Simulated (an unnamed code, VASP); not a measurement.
**Two plane-wave programs on Ru**

Contents of INCAR:

```
SYSTEM = Ru
PREC     = Accurate       ! precision mode
ENCUT    = 520            ! plane-wave cutoff, eV
EDIFF    = 1E-6           ! SCF threshold, eV
ISMEAR   = -1             ! smearing method
SIGMA    = 0.1            ! smearing width, eV
LREAL    = .False.        ! projectors in reciprocal space
LASPH    = .True.         ! aspherical terms in the spheres
NELM     = 100            ! most SCF steps
ALGO     = Normal         ! electronic algorithm
ISIF     = 2              ! what is computed and relaxed
LWAVE    = .False.        ! write WAVECAR
LCHARG   = .True.         ! write CHGCAR
GGA      = CA             ! functional
LELF     = .True.         ! ELF
LVHAR    = .True.       
NBANDS   = 13             ! bands
```

File KPOINTS:

```
regular mesh
0
Gamma
  16 16 16
  0 0 0
```

The input POSCAR:

```
Ru
1.0
    0.0000000000      1.8983558704      1.8983558704
    1.8983558704      0.0000000000      1.8983558704
    1.8983558704      1.8983558704      0.0000000000
Ru
1
Direct
    0.0000000000      0.0000000000      0.0000000000
```

Input for the unnamed code:

```yaml
crystal:
  lattice:
    - [0.0, 1.8983558704, 1.8983558704]
    - [1.8983558704, 0.0, 1.8983558704]
    - [1.8983558704, 1.8983558704, 0.0]
  atoms:
    - { symbol: Ru, position: [0.0, 0.0, 0.0] }
hamiltonian:
  xc: lda
  pseudopotentials:
    kind: paw
    paw:
      Ru: "pseudopotentials/Ru.paw"
basis:
  ecutwfc: 420
  fft_grid_basis: typed
kpoints:
  mp_grid: { grid: [16, 16, 16], shift: [0, 0, 0] }
magnetization:
  spin_polarized: false
scf:
  occupations: { method: fermi_dirac, width: 0.1 }
  lower_state_search: "off"
output:
  stress: true
```

Alike in both runs: task single point; functional LDA; k mesh 16 × 16 × 16; occupations fermi-dirac, width 0.1 eV; no spin polarisation.

|  | VASP | unnamed code |
| --- | --- | --- |
| version | VASP 6.6.1 | unnamed code |
| potentials or method | VASP PAW LDA potentials, release 64 (Ru_pv), cutoff 520 eV | plane waves (420 eV) with PAW, scalar-relativistic |
| valence electrons in the cell | 14 | 16 |

VASP gave:

- pressure (GPa): -12.1

Q: Estimate the unnamed code's values.

A: Pressure (GPa): -12.9.

LDA's correlation is that of Perdew and Zunger in VASP and of Perdew and Wang (1992) in the unnamed code. VASP's potentials hold 14 valence electrons a cell and the unnamed code's 16, so a difference there can come from the potentials and not from the codes.

Cost of the runs:

- unnamed code: 0.78 s of wall time on 2 threads of an Arm Neoverse V2.

Each run was timed once on a host shared with other jobs, which can slow it. A run may also have computed things that aren't shown. The unnamed code was a development build. These times show the scale of the cost.
